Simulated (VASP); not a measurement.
A run of VASP 6.6.1 is set up as follows.

INCAR

```
PREC     = Accurate       # precision mode
ENCUT    = 520            # plane-wave cutoff, eV
EDIFF    = 1E-6           # SCF threshold, eV
ISMEAR   = 0              # smearing method
SIGMA    = 0.05           # smearing width, eV
LREAL    = F              # projectors in reciprocal space
LASPH    = T              # aspherical terms in the spheres
NELM     = 150            # most SCF steps
ALGO     = Normal         # electronic algorithm
ISIF     = 2              # what is computed and relaxed
LWAVE    = F              # write WAVECAR
LCHARG   = T              # write CHGCAR
ISPIN    = 2              # spin polarisation
MAGMOM   = 0 0 1          # initial moments
LORBIT   = 11             # projections on sites
LMAXMIX  = 4              # l up to which the mixer works
LDIPOL   = T            
IDIPOL   = 3            
DIPOL    = 0.5 0.5 0.500
GGA      = PE             # functional
IVDW     = 12             # dispersion correction
LELF     = T              # ELF
LVHAR    = T            
LVACPOTAV= T            
NBANDS   = 24             # bands
```

The input KPOINTS:

```
Automatic mesh
0
Gamma
  12 12 1
```

Contents of POSCAR:

```
MoS2
1.0
    3.1539428644      0.0000000000      0.0000000000
   -1.5769714322      2.7313946426      0.0000000000
    0.0000000000      0.0000000000     23.0122751980
S Mo
2 1
Direct
    0.3333333333      0.6666666667      0.4318873413
    0.3333333333      0.6666666667      0.5681126595
    0.6666666667      0.3333333333      0.4999999991
```

Potentials or basis: VASP PAW PBE potentials, release 64 (S, Mo_sv).

Run with:

```bash
$ cat potpaw_PBE.64/S/POTCAR potpaw_PBE.64/Mo_sv/POTCAR > POTCAR
$ mpirun -np 1 vasp_std > vasp.out
```

Question: What does it give for the net moment?

Answer: 0.00 μB per cell.

Question: Estimate the largest force.

Answer: 0.011 eV/Å.

Question: What does it give for the dispersion energy per atom?

Answer: -0.319 eV.

Forces on the atoms (eV/Å):
```
S    0.000  0.000  0.011
S    0.000  0.000 -0.011
Mo   0.000  0.000  0.000
```

The PBE+D3(BJ) single point behind this (3 atoms in its input) needed 6.6 min of wall time on one MPI rank of AMD EPYC 7R13 (Zen 3). The host was shared with other jobs.
